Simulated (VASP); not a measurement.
A run of VASP 6.6.1 is set up as follows.

Contents of INCAR:

```
PREC     = Accurate       # precision mode
ENCUT    = 600            # plane-wave cutoff, eV
EDIFF    = 1E-7           # SCF threshold, eV
ISMEAR   = 0              # smearing method
SIGMA    = 0.1            # smearing width, eV
LREAL    = False          # projectors in reciprocal space
LASPH    = True           # aspherical terms in the spheres
NELM     = 60             # most SCF steps
ALGO     = Normal         # electronic algorithm
ISIF     = 3              # what is computed and relaxed
LWAVE    = False          # write WAVECAR
LCHARG   = False          # write CHGCAR
GGA      = PE             # functional
IBRION   = 2              # ionic algorithm
NSW      = 90             # ionic steps
EDIFFG   = -0.04          # ionic threshold
```

The input KPOINTS:

```
regular mesh
0
Gamma
  6 6 6
```

The input POSCAR:

```
Br
1.0
    2.8539478557      1.6477275627      5.5651106308
   -2.8539478557      1.6477275627      5.5651106308
    0.0000000000     -3.2954551255      5.5651106308
Br
4
Direct
    0.1511154192      0.1511154192      0.1511154192
    0.8488845808      0.8488845808      0.8488845808
    0.5000000000      0.5000000000      0.5000000000
    0.0000000000      0.0000000000      0.0000000000
```

Potentials or basis: VASP PAW PBE potentials, release 64 (Br).

The run is started by

```bash
$ cat potpaw_PBE.64/Br/POTCAR > POTCAR
$ mpirun -np 1 vasp_std > vasp.out
```

Q: Predict the band gap on the k mesh.

A: Zero (bands 14 and 15 overlap by 0.95 eV).

Forces in eV/Å, atoms in the order of the input:
```
Br   0.000  0.000 -0.010
Br   0.000  0.000  0.010
Br   0.000  0.000  0.000
Br   0.000  0.000  0.000
```

Caveat: the relaxation stopped at its first step, so nothing moved.

The PBE cell relaxation behind this (4 atoms in its input) took 6.6 min on one MPI rank of Intel Xeon 8259CL. The host was shared with other jobs, which can slow a run.
